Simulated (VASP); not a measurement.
Write the native input for VASP 6.6.1 that does the following.

```yaml
Task: relaxation of cell and atoms
Functional: PBE
Potentials_or_basis: VASP PAW PBE potentials, release 64 (Ba_sv, F_h)
Cutoff: 1350 eV
k_mesh: 6 × 6 × 6
Occupations: gaussian, width 0.02 eV
Spin: no spin polarisation
Dipole_correction: no
Further_INCAR_settings: ALGO = Normal; EDIFF = 1e-07; IBRION = 2; EDIFFG = -0.005; NSW = 100; ISIF = 3
```

The structure of BaF2 lies in POSCAR:

```
BaF2
1.0
    0.0000000000      3.1000500000      3.1000500000
    3.1000500000      0.0000000000      3.1000500000
    3.1000500000      3.1000500000      0.0000000000
Ba F
1 2
Direct
    0.0000000000      0.0000000000      0.0000000000
    0.2500000000      0.2500000000      0.2500000000
    0.7500000000      0.7500000000      0.7500000000
```

One way to write it, as run:

INCAR

```
SYSTEM = BaF2
PREC = Accurate
ENCUT = 1350
EDIFF = 1E-7
ISMEAR = 0
SIGMA = 0.02
LREAL = .FALSE.
LASPH = .TRUE.
NELM = 120
ALGO = Normal
ISIF = 3
LWAVE = .FALSE.
LCHARG = .FALSE.
GGA = PE
IBRION = 2
NSW = 100
EDIFFG = -0.005
GGA_COMPAT = .FALSE.
NELMIN = 4
```

KPOINTS

```
regular mesh
0
G
  6 6 6
  0 0 0
```

Potentials or basis: VASP PAW PBE potentials, release 64 (Ba_sv, F_h).

The run is started by

```sh
$ cat potpaw_PBE.64/Ba_sv/POTCAR potpaw_PBE.64/F_h/POTCAR > POTCAR
$ mpirun -np 1 vasp_std > vasp.out
```

It gave:

The relaxed volume is 20.61 Å³/atom, the relaxed cell is a = 4.439 Å, b = 4.439 Å, c = 4.439 Å, α = 60.00°, β = 60.00°, γ = 60.00° and the space group after relaxing (to 0.1 Å) is Fm-3m (No. 225). The energy gained by relaxing is 5.1 meV/atom and the ionic steps are 3. The pressure after relaxing is 0.0 GPa and the band gap on the k mesh is 6.62 eV (least direct gap 6.67 eV).

Caveat: spin-orbit coupling is left out, which moves the levels of the heavy elements.

It took 6.1 min on 1 thread of AMD EPYC 7571 (shared host), peak memory 0.43 GiB.
